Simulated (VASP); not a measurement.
# GaN in VASP: a series of runs, part 2 of 2

VASP 6.6.1.

## Step 4: Single point, PBE

INCAR reads:

```
PREC = Accurate
ENCUT = 520
EDIFF = 1E-6
ISMEAR = 0
SIGMA = 0.1
LREAL = False
LASPH = True
NELM = 60
ALGO = Normal
ISIF = 2
LWAVE = False
LCHARG = True
GGA = PE
LELF = True
LVHAR = True
NBANDS = 66
ISYM = 0
```

KPOINTS reads:

```
Automatic mesh
0
Gamma
  4 3 4
```

POSCAR reads:

```
GaN
1.0
    4.8620243140     -1.8414105600      0.9930429959
   -1.9353816423      7.2774098714     -0.6976508355
    0.8880254711     -0.5060821636      4.8696480544
Ga N
6 6
Direct
    0.3979044272      0.8913742092      0.8100779813
    0.7433125575      0.4007498582      0.9534800154
    0.2299580089      0.5441802504      0.3057932557
    0.8704468044      0.7236514265      0.4765857744
    0.4189459865      0.1978026742      0.4506662697
    0.9181564980      0.0490472330      0.1070604439
    0.6125170609      0.8088466862      0.4192029113
    0.6534343197      0.1262643635      0.0511749990
    0.2862923291      0.3065778710      0.2360468122
    0.1274124004      0.9585101183      0.7219206267
    0.1089149748      0.6515812514      0.0791796811
    0.7748456302      0.4507311192      0.5868296690
```

Potentials or basis: VASP PAW PBE potentials, release 64 (Ga_d, N).

Launch:

```console
> cat potpaw_PBE.64/Ga_d/POTCAR potpaw_PBE.64/N/POTCAR > POTCAR
> mpirun -np 1 vasp_std > vasp.out
```

OUTCAR:

```text
PREC = Accurate
   ENCUT = 520
   EDIFF = 1E-6
   ISMEAR = 0
   LREAL = False
   LASPH = True
   NELM = 60
   ISIF = 2
   GGA = PE
   ISYM = 0

 ion  position               nearest neighbor table
   1  0.398  0.891  0.810-  11 1.93   8 1.96  10 1.98   7 2.01
   2  0.743  0.401  0.953-  12 1.87  11 1.95   8 1.98   9 2.04   5 2.62
   3  0.230  0.544  0.306-   9 1.92  11 1.98   7 2.00  12 2.03   4 2.73
   4  0.870  0.724  0.477-   7 1.94  12 1.98  10 1.98  11 2.05   3 2.73
   5  0.419  0.198  0.451-  10 1.94  12 1.95   9 1.99   8 2.04   2 2.62
   6  0.918  0.049  0.107-   8 1.93   9 1.98  10 2.00   7 2.07
   7  0.613  0.809  0.419-   4 1.94   3 2.00   1 2.01   6 2.07
   8  0.653  0.126  0.051-   6 1.93   1 1.96   2 1.98   5 2.04
   9  0.286  0.307  0.236-   3 1.92   6 1.98   5 1.99   2 2.04
  10  0.127  0.959  0.722-   5 1.94   4 1.98   1 1.98   6 2.00
  11  0.109  0.652  0.079-   1 1.93   2 1.95   3 1.98   4 2.05
  12  0.775  0.451  0.587-   2 1.87   5 1.95   4 1.98   3 2.03

IMPORTANT INFORMATION: All symmetrisations will be switched off!
NOSYMM: (Re-)initialisation of all symmetry stuff for point group C_1.

----------------------------------------------------------------------------------------

                                     Primitive cell

  volume of cell :     148.9271

  direct lattice vectors                    reciprocal lattice vectors
     4.862024314 -1.841410560  0.993042996     0.235587388  0.059123513 -0.036817085
    -1.935381642  7.277409871 -0.697650835     0.056836249  0.153058063  0.005542068
     0.888025471 -0.506082164  4.869648054    -0.039899506  0.009871123  0.213655559

  length of vectors
     5.293033882  7.562612857  4.975759296     0.245667468  0.163364147  0.217573223

  position of ions in fractional coordinates (direct lattice)
     0.397904427  0.891374209  0.810077981
     0.743312557  0.400749858  0.953480015
     0.229958009  0.544180250  0.305793256
     0.870446804  0.723651426  0.476585774
     0.418945986  0.197802674  0.450666270
     0.918156498  0.049047233  0.107060444
     0.612517061  0.808846686  0.419202911
[... 123 lines left out ...]
 non-spin polarized calculation
 Gauss-broadening in eV      SIGMA  =   0.10
  energy-cutoff  :      520.00
  volume of cell :      148.93
 maximum number of plane-waves:      4021
   NGX = 19   NGY = 29   NGZ = 19

 number of electron     107.9999991 magnetization

 Free energy of the ion-electron system (eV)
  ---------------------------------------------------
  ext. energy  EPLUGINS =         0.00000000
  ---------------------------------------------------
  free energy    TOTEN  =       -70.96330980 eV

  energy without entropy =      -70.96330980  energy(sigma->0) =      -70.96330980

 E-fermi :   4.9889     XC(G=0): -11.1359

 val. band max:        4.5404937414   @ k =   0.0000   0.0000   0.0000
 cond. band min:       5.8479393403   @ k =   0.0000   0.0000   0.0000
 fundamental gap:      1.3074455988
 Fermi energy:         4.9889156211

 k-point     1 :       0.0000    0.0000    0.0000
  band No.  band energies     occupation
      1     -11.3173      2.00000
      2     -10.4908      2.00000
      3     -10.3378      2.00000
      4     -10.2692      2.00000
      5     -10.2496      2.00000
      6     -10.2008      2.00000
[... 1645 lines left out ...]
     65      12.0703      0.00000
     66      12.6430      0.00000

 [... further k-points ...]

------------------------ aborting loop because EDIFF is reached ----------------------------------------

  FORCE on cell =-STRESS in cart. coord.  units (eV):
  Direction    XX          YY          ZZ          XY          YZ          ZX
  --------------------------------------------------------------------------------------
  -------------------------------------------------------------------------------------
  Total        0.0245765     -0.0203330      0.0396346      0.0635692      0.0218336     -0.0797725
  in kB        0.2643974     -0.2187449      0.4263943      0.6838856      0.2348882     -0.8582032
  external PRESSURE =       0.1573489 kB  Pullay stress =       0.0000000 kB

 VOLUME and BASIS-vectors are now :
 -----------------------------------------------------------------------------
  energy-cutoff  :      520.00
  volume of cell :      148.93
      direct lattice vectors                 reciprocal lattice vectors
     4.862024314 -1.841410560  0.993042996     0.235587388  0.059123513 -0.036817085
    -1.935381642  7.277409871 -0.697650835     0.056836249  0.153058063  0.005542068
     0.888025471 -0.506082164  4.869648054    -0.039899506  0.009871123  0.213655559

 POSITION                                       TOTAL-FORCE (eV/Angst)
 -----------------------------------------------------------------------------------
      0.92884      5.34422      3.71806         0.007820     -0.003714      0.018174
      3.68511      1.06514      5.10167         0.017978      0.002544     -0.011441
      0.33642      3.38202      1.33782         0.003208     -0.007886     -0.009645
      3.25481      3.42227      2.68034        -0.000671     -0.007958      0.003749
      2.05431      0.43997      2.47262        -0.002533      0.007762      0.011478
      4.46425     -1.38795      1.39890         0.001539      0.006267      0.003672
      1.78491      4.54626      2.08533        -0.001552      0.005730      0.001367
      2.97809     -0.31026      0.81000         0.005779      0.007873     -0.016425
      1.00823      1.58445      1.21988        -0.010568     -0.006374      0.003429
     -0.59452      6.37550      2.97332        -0.007285     -0.005808     -0.003560
     -0.66120      4.50120      0.03916         0.003391      0.006531     -0.018145
      3.41610      1.55636      3.31266        -0.017105     -0.004965      0.017348
 -----------------------------------------------------------------------------------
    total drift:                               -0.000481      0.000073      0.000093

  FREE ENERGIE OF THE ION-ELECTRON SYSTEM (eV)
  ---------------------------------------------------
  free  energy   TOTEN  =       -70.9633097996 eV

  energy  without entropy=      -70.9633097996  energy(sigma->0) =      -70.96330980
```

It took 5.1 min on 1 thread of Intel Xeon Platinum 8559C (Emerald Rapids), shared host; peak memory 0.37 GiB.

Results:

* Free energy: -70.9633 eV
* Pressure: 0.0 GPa
* Largest force: 0.025 eV/Å
* Band gap on the k mesh: 1.31 eV

Forces in eV/Å, atoms in the order of the input:
```
Ga   0.008 -0.004  0.018
Ga   0.018  0.003 -0.011
Ga   0.003 -0.008 -0.010
Ga  -0.001 -0.008  0.004
Ga  -0.003  0.008  0.011
Ga   0.002  0.006  0.004
N   -0.002  0.006  0.001
N    0.006  0.008 -0.016
N   -0.011 -0.006  0.003
N   -0.007 -0.006 -0.004
N    0.003  0.007 -0.018
N   -0.017 -0.005  0.017
```

Stress tensor (GPa, compression positive):
```
 0.03  0.07 -0.09
 0.07 -0.02  0.02
-0.09  0.02  0.04
```

## Step 5: Relaxation of cell and atoms, PBE

INCAR reads:

```
SYSTEM = GaN
ALGO     = Normal         ! electronic algorithm
EDIFF    = 1E-6           ! SCF threshold, eV
EDIFFG   = -0.04          ! ionic threshold
ENCUT    = 600            ! plane-wave cutoff, eV
GGA      = PE             ! functional
IBRION   = 2              ! ionic algorithm
ISIF     = 3              ! what is computed and relaxed
ISMEAR   = 0              ! smearing method
ISYM     = 0            
LASPH    = .TRUE.         ! aspherical terms in the spheres
LCHARG   = .FALSE.        ! write CHGCAR
LREAL    = .FALSE.        ! projectors in reciprocal space
LWAVE    = .FALSE.        ! write WAVECAR
NELM     = 100            ! most SCF steps
NSW      = 45             ! ionic steps
PREC     = Accurate       ! precision mode
SIGMA    = 0.1            ! smearing width, eV
```

KPOINTS reads:

```
k-points
0
G
  4 3 4
  0 0 0
```

POSCAR is that of step 4.

Potentials or basis: VASP PAW PBE potentials, release 64 (Ga_d, N).

Launch:

```console
> cat potpaw_PBE.64/Ga_d/POTCAR potpaw_PBE.64/N/POTCAR > POTCAR
> mpirun -np 1 vasp_std > vasp.out
```

OUTCAR:

```text
SYSTEM = GaN
   EDIFF = 1E-6
   EDIFFG = -0.04
   ENCUT = 600
   GGA = PE
   IBRION = 2
   ISIF = 3
   ISMEAR = 0
   ISYM = 0
   LASPH = .TRUE.
   LREAL = .FALSE.
   NELM = 100
   NSW = 45
   PREC = Accurate

 ion  position               nearest neighbor table
   1  0.398  0.891  0.810-  11 1.93   8 1.96  10 1.98   7 2.01
   2  0.743  0.401  0.953-  12 1.87  11 1.95   8 1.98   9 2.04   5 2.62
   3  0.230  0.544  0.306-   9 1.92  11 1.98   7 2.00  12 2.03   4 2.73
   4  0.870  0.724  0.477-   7 1.94  12 1.98  10 1.98  11 2.05   3 2.73
[... 1804 lines left out ...]
  energy-cutoff  :      600.00
  volume of cell :      148.93
      direct lattice vectors                 reciprocal lattice vectors
     4.862024314 -1.841410560  0.993042996     0.235587388  0.059123513 -0.036817085
    -1.935381642  7.277409871 -0.697650835     0.056836249  0.153058063  0.005542068
     0.888025471 -0.506082164  4.869648054    -0.039899506  0.009871123  0.213655559

 POSITION                                       TOTAL-FORCE (eV/Angst)
 -----------------------------------------------------------------------------------
      0.92884      5.34422      3.71806         0.007691     -0.003639      0.018288
      3.68511      1.06514      5.10167         0.018263      0.002423     -0.011475
      0.33642      3.38202      1.33782         0.003137     -0.007979     -0.009416
      3.25481      3.42227      2.68034        -0.000832     -0.008068      0.003688
      2.05431      0.43997      2.47262        -0.002865      0.007693      0.011509
      4.46425     -1.38795      1.39890         0.001701      0.006504      0.003726
      1.78491      4.54626      2.08533        -0.001532      0.005766      0.001330
      2.97809     -0.31026      0.81000         0.006142      0.007533     -0.016501
      1.00823      1.58445      1.21988        -0.010916     -0.006090      0.003437
     -0.59452      6.37550      2.97332        -0.007477     -0.006038     -0.003783
     -0.66120      4.50120      0.03916         0.003746      0.006546     -0.018077
      3.41610      1.55636      3.31266        -0.017059     -0.004650      0.017275
 -----------------------------------------------------------------------------------
    total drift:                               -0.000293     -0.000383      0.000717

  FREE ENERGIE OF THE ION-ELECTRON SYSTEM (eV)
  ---------------------------------------------------
  free  energy   TOTEN  =       -70.9725018566 eV

  energy  without entropy=      -70.9725018566  energy(sigma->0) =      -70.97250186

 reached required accuracy - stopping structural energy minimisation
```

CONTCAR:

```text
GaN
   1.00000000000000
     4.8620243140000001   -1.8414105599999999    0.9930429959000000
    -1.9353816423000001    7.2774098713999997   -0.6976508355000000
     0.8880254711000000   -0.5060821636000000    4.8696480543999998
  Ga              N
     6     6
Direct
     0.3979044271999967    0.8913742092000021    0.8100779812999974
     0.7433125574999977    0.4007498582000011    0.9534800153999967
     0.2299580088999988    0.5441802503999966    0.3057932557000029
     0.8704468043999967    0.7236514264999983    0.4765857744000002
     0.4189459864999989    0.1978026741999983    0.4506662697000010
     0.9181564980000019    0.0490472330000031    0.1070604438999965
     0.6125170608999966    0.8088466861999990    0.4192029112999975
     0.6534343196999970    0.1262643634999989    0.0511749989999970
     0.2862923291000001    0.3065778710000018    0.2360468122000015
     0.1274124003999972    0.9585101182999978    0.7219206266999976
     0.1089149748000011    0.6515812514000032    0.0791796811000012
     0.7748456301999980    0.4507311192000003    0.5868296689999966

  0.00000000E+00  0.00000000E+00  0.00000000E+00
  0.00000000E+00  0.00000000E+00  0.00000000E+00
  0.00000000E+00  0.00000000E+00  0.00000000E+00
  0.00000000E+00  0.00000000E+00  0.00000000E+00
  0.00000000E+00  0.00000000E+00  0.00000000E+00
  0.00000000E+00  0.00000000E+00  0.00000000E+00
  0.00000000E+00  0.00000000E+00  0.00000000E+00
  0.00000000E+00  0.00000000E+00  0.00000000E+00
  0.00000000E+00  0.00000000E+00  0.00000000E+00
  0.00000000E+00  0.00000000E+00  0.00000000E+00
  0.00000000E+00  0.00000000E+00  0.00000000E+00
  0.00000000E+00  0.00000000E+00  0.00000000E+00
```

It took 3.7 min on 1 thread of AMD EPYC 9R45 (Zen 5), shared host; peak memory 0.4 GiB.

Results:

* Free energy: -70.9725 eV
* Pressure after relaxing: -0.1 GPa
* Largest force after relaxing: 0.025 eV/Å
* Band gap on the k mesh: 1.31 eV

Forces in eV/Å, atoms in the order of the input:
```
Ga   0.008 -0.004  0.018
Ga   0.018  0.002 -0.011
Ga   0.003 -0.008 -0.009
Ga  -0.001 -0.008  0.004
Ga  -0.003  0.008  0.012
Ga   0.002  0.007  0.004
N   -0.002  0.006  0.001
N    0.006  0.008 -0.017
N   -0.011 -0.006  0.003
N   -0.007 -0.006 -0.004
N    0.004  0.007 -0.018
N   -0.017 -0.005  0.017
```

Final structure:
```yaml
crystal:
  lattice:
    - [4.86202, -1.84141, 0.99304]
    - [-1.93538, 7.27741, -0.69765]
    - [0.88803, -0.50608, 4.86965]
  atoms:
    - { symbol: Ga, position: [0.39790, 0.89137, 0.81008] }
    - { symbol: Ga, position: [0.74331, 0.40075, 0.95348] }
    - { symbol: Ga, position: [0.22996, 0.54418, 0.30579] }
    - { symbol: Ga, position: [0.87045, 0.72365, 0.47659] }
    - { symbol: Ga, position: [0.41895, 0.19780, 0.45067] }
    - { symbol: Ga, position: [0.91816, 0.04905, 0.10706] }
    - { symbol: N, position: [0.61252, 0.80885, 0.41920] }
    - { symbol: N, position: [0.65343, 0.12626, 0.05117] }
    - { symbol: N, position: [0.28629, 0.30658, 0.23605] }
    - { symbol: N, position: [0.12741, 0.95851, 0.72192] }
    - { symbol: N, position: [0.10891, 0.65158, 0.07918] }
    - { symbol: N, position: [0.77485, 0.45073, 0.58683] }
```

Caveat: the relaxation stopped at its first step, so nothing moved.

## Step 6: Summary

```tsv
task	cell	k mesh	cutoff (eV)	gap on the mesh (eV)	pressure (GPa)	largest force (eV/Å)
single point	a = 5.293, b = 7.563, c = 4.976 Å, angles 103.5, 67.5, 126.0°, 12 atoms, atomic positions A	3 × 2 × 3, shifted	520	2.42	0.1	0.03
single point	a = 5.384, b = 5.693, c = 5.704 Å, angles 90.4, 90.7, 61.9°, 12 atoms, atomic positions B	3 × 3 × 3	520	1.24	0.1	0.04
single point	a = 5.293, b = 7.563, c = 4.976 Å, angles 103.5, 67.5, 126.0°, 12 atoms, atomic positions A	4 × 3 × 4	520	1.31	0.0	0.02
relaxation of cell and atoms	relaxed from a = 5.293, b = 7.563, c = 4.976 Å, angles 103.5, 67.5, 126.0°, 12 atoms, atomic positions A	4 × 3 × 4	600	1.31	-0.1	0.02
```

Alike in all rows: level PBE; potentials or basis VASP PAW PBE potentials, release 64 (Ga_d, N); no spin polarisation; smearing gaussian 0.1 eV.

Caveats: some runs use coarse meshes; the relaxation stopped at its first step, so nothing moved (at least some runs).

Absolute energies hang on the potentials; compare differences alone.
